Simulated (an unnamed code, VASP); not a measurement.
## One calculation of LiH, two programs

```
CELL_PARAMETERS angstrom
2.76362 0.00000 0.00000
0.00000 2.76362 0.00000
0.00000 0.00000 2.76362
ATOMIC_POSITIONS crystal
Li 0.00000 0.00000 0.00000
H 0.50000 0.50000 0.50000
```

Alike in both runs: task single point; functional PBE; k mesh 10 × 10 × 10; occupations gaussian, width 0.02 eV; no spin polarisation.

|  | VASP | unnamed code |
| --- | --- | --- |
| version | VASP 6.6.1 | unnamed code |
| potentials or method | VASP PAW PBE potentials, release 64 (Li_sv, H), cutoff 750 eV | scalar-relativistic, plane waves, PAW |
| valence electrons in the cell | 4 | 4 |

|  | VASP | unnamed code | unnamed code less VASP |
| --- | --- | --- | --- |
| gap on the k mesh at the Fermi level (eV) | 0.82 | 0.81 | -0.006 |
| least direct gap on the mesh (eV) | 3.98 | 3.98 | +0.003 |
| pressure (GPa) | -6.5 | -6.4 | +0.11 |

How long it took:

- unnamed code: 1.9 s of wall time on 1 thread (processor not recorded), started by `dft run input.yaml --threads 1 --pin off --max-ram 1331MiB --backend cpu --events-out ev --progress --plain --runs-dir out`.

Each time is that of a single run on a shared host, so it is rough. A run may also have computed things that aren't shown. The unnamed code was a development build.
